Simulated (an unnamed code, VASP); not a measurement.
**CuO: VASP beside the unnamed code**

File INCAR:

```
PREC = Accurate ; ENCUT = 520
EDIFF = 1E-6 ; ISMEAR = -1
SIGMA = 0.05 ; LREAL = False
LASPH = True ; NELM = 150
ALGO = Normal ; ISIF = 2
LWAVE = False ; LCHARG = False
ISPIN = 2 ; MAGMOM = 1 0 0 0 0 0 0 0
LORBIT = 11 ; LMAXMIX = 4
GGA = PE ; NBANDS = 48
```

KPOINTS

```
Automatic mesh
0
Gamma
  4 7 4
```

The input POSCAR:

```
CuO
1.0
    4.6791000000     -3.4805000000      0.0000000000
    2.3395500000      1.7402500000      0.0000000000
   -0.7652000000      0.0000000000      5.0607800000
Cu O
4 4
Direct
    0.0000000000      0.5000000000      0.0000000000
    0.5000000000      0.5000000000      0.0000000000
    0.2500000000      0.0000000000      0.5000000000
    0.7500000000      0.0000000000      0.5000000000
    0.2738500000      0.4523000000      0.2500000000
    0.7738500000      0.4523000000      0.2500000000
    0.2261500000      0.5477000000      0.7500000000
    0.7261500000      0.5477000000      0.7500000000
```

Input for the unnamed code:

```yaml
crystal:
  lattice:
    - [4.6791, -3.4805, 0.0]
    - [2.33955, 1.74025, 0.0]
    - [-0.7652, 0.0, 5.06078]
  atoms:
    - { symbol: Cu, position: [0.0, 0.5, 0.0], spin: 1.0 }
    - { symbol: Cu, position: [0.5, 0.5, 0.0] }
    - { symbol: Cu, position: [0.25, 0.0, 0.5] }
    - { symbol: Cu, position: [0.75, 0.0, 0.5] }
    - { symbol: O, position: [0.27385, 0.4523, 0.25] }
    - { symbol: O, position: [0.77385, 0.4523, 0.25] }
    - { symbol: O, position: [0.22615, 0.5477, 0.75] }
    - { symbol: O, position: [0.72615, 0.5477, 0.75] }
magnetization:
  spin_polarized: true
hamiltonian:
  xc: pbe
  pseudopotentials: { kind: paw }
basis:
  ecutwfc: 420
kpoints:
  mp_grid: { grid: [4, 7, 4] }
scf:
  occupations: { method: fermi_dirac, width: 0.05 }
  lower_state_search: "off"
output:
  forces: true
  stress: true
```

Alike in both runs: task single point; functional PBE; k mesh 4 × 7 × 4; occupations fermi-dirac, width 0.05 eV; collinear spin.

```csv
,VASP,unnamed code
version,VASP 6.6.1,unnamed code
potentials or method,"VASP PAW PBE potentials, release 64 (Cu, O)","PAW, plane waves, scalar-relativistic"
plane-wave cutoff (eV),520,420
valence electrons in the cell,68,100
```

```csv
,VASP,unnamed code,unnamed code less VASP
pressure (GPa),7.6,6.8,-0.71
"traceless stress, the component that is largest in VASP (GPa)",2.55,2.36,-0.195
rms of the force components (eV/Å),0.091,0.071,-0.0197
net moment per atom (μB),0.00,0.00,0.000
```

Atom by atom the forces differ by 0.020 eV/Å (rms over components). VASP's potentials hold 68 valence electrons a cell and the unnamed code's 100, so a difference there can come from the potentials and not from the codes. The unnamed code's warnings: seeded moment not kept.
